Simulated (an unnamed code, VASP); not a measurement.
# NaCl: VASP beside the unnamed code

```
Na Cl
1.0
     0.00000    2.82532    2.82532
     2.82532    0.00000    2.82532
     2.82532    2.82532    0.00000
Na Cl
1 1
Direct
  0.00000 0.00000 0.00000
  0.50000 0.50000 0.50000
```

Alike in both runs: task single point; functional PBEsol; k mesh 8 × 8 × 8; occupations gaussian, width 0.02 eV; no spin polarisation.

```csv
,VASP,unnamed code
version,VASP 6.6.1,unnamed code
potentials or method,"VASP PAW PBE potentials, release 64 (Na_pv, Cl)","scalar-relativistic, plane waves, PAW"
plane-wave cutoff (eV),500,420
valence electrons in the cell,14,16
```

```tsv
	VASP	unnamed code	unnamed code less VASP
gap on the k mesh at the Fermi level (eV)	4.91	4.92	+0.004
least direct gap on the mesh (eV)	4.91	4.92	+0.004
pressure (GPa)	-0.6	-0.6	+0.01
```

VASP's potentials were made for PBE, not for PBEsol. With one functional, cell and mesh, what is left measures potentials, basis and numerics. VASP's potentials hold 14 valence electrons a cell and the unnamed code's 16, so a difference there can come from the potentials and not from the codes.

How long it took:

- unnamed code: 1.2 s of wall time on 1 thread (processor not recorded), started by `dft run input.yaml --threads 1 --pin off --max-ram 1331MiB --backend cpu --events-out ev --progress --plain --runs-dir out`.

Each run was timed once on a host shared with other jobs, which can slow it. A run may also have computed things that aren't shown. The unnamed code was a development build.
